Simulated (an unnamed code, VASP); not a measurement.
## SiMo3: VASP beside the unnamed code

```
CELL_PARAMETERS angstrom
4.90645 0.00000 0.00000
0.00000 4.90645 0.00000
0.00000 0.00000 4.90645
ATOMIC_POSITIONS crystal
Si 0.00000 0.00000 0.00000
Si 0.50000 0.50000 0.50000
Mo 0.25000 0.00000 0.50000
Mo 0.50000 0.75000 0.00000
Mo 0.75000 0.00000 0.50000
Mo 0.50000 0.25000 0.00000
Mo 0.00000 0.50000 0.75000
Mo 0.00000 0.50000 0.25000
```

Alike in both runs: functional PBE; k mesh 8 × 8 × 8; occupations gaussian, width 0.1 eV; no spin polarisation.

The unnamed code relaxed the structure, and its values are those at the end. VASP's run is a single point on that final structure, the one shown.

|  | VASP | unnamed code |
| --- | --- | --- |
| version | VASP 6.6.1 | unnamed code |
| potentials or method | VASP PAW PBE potentials, release 64 (Si, Mo_sv) | scalar-relativistic, plane waves, PAW |
| plane-wave cutoff (eV) | 520 | 420 |
| valence electrons in the cell | 92 | 92 |

VASP gave:

* gap on the k mesh at the Fermi level (eV): none
* pressure (GPa): 0.5

**Question.** What did the unnamed code give for the same quantities?

**Answer.** gap on the k mesh at the Fermi level (eV): none; pressure (GPa): 0.0.

A gap of «none» marks a metal or a gap that the smearing closes.

How long it took:

- unnamed code: 94 s of wall time on 2 threads of an Intel Xeon at 2.5 GHz (Skylake/Cascade Lake), started by `dft run input.yaml --threads 2 --pin off --max-ram 5120MiB --backend cpu --events-out ev --progress --plain --runs-dir out`.

Each time is that of a single run on a shared host, so it is rough. The unnamed code's time covers its whole relaxation, of 5 steps. The unnamed code was a development build. These times show the scale of the cost.
